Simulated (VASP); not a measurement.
Runs of VASP 6.6.1 on Be3Ir. The structure is that of space group I4/mmm (No. 139), or close to it. The cells are those of the table. 

```tsv
cell	gap on the mesh (eV)	pressure (GPa)
a = 4.237 Å, angles 134.7, 134.7, 66.0°, 4 atoms	none	(a)
a = 4.267 Å, angles 135.0, 135.0, 65.5°, 4 atoms	none	-4.7
a = 4.359 Å, angles 136.0, 136.0, 63.9°, 4 atoms	none	-9.7
a = 4.298 Å, angles 135.4, 135.4, 64.9°, 4 atoms	none	(b)
a = 4.328 Å, angles 135.7, 135.7, 64.4°, 4 atoms	none	-8.1
```

Alike in all rows: task single point; level LDA; potentials or basis VASP PAW LDA potentials, release 64 (Be, Ir); no spin polarisation; k mesh 15 × 15 × 15; cutoff (eV) 520; smearing methfessel-paxton 0.1 eV.

Question: Estimate the missing entries.

Answer: (a) -2.8; (b) -6.5.

Caveats: spin-orbit coupling is left out, which moves the levels of the heavy elements; the cell stands under tension (at least some runs); the stress differs along the axes, from -13 to -8 GPa (at least some runs).

A k mesh can miss the band edges, and the runs leave out spin-orbit coupling on Ir.

A gap of «none» marks levels without a gap at the run's occupations.

Timing: 5 timed runs behind this (LDA single point; inputs of 4 atoms) took 58 to 70 s of wall time each (median 60 s), on one MPI rank of Intel Xeon 6975P-C (Granite Rapids). Launch command: `mpirun -np 1 vasp_std > vasp.out`. The hosts were shared, so the times are rough.
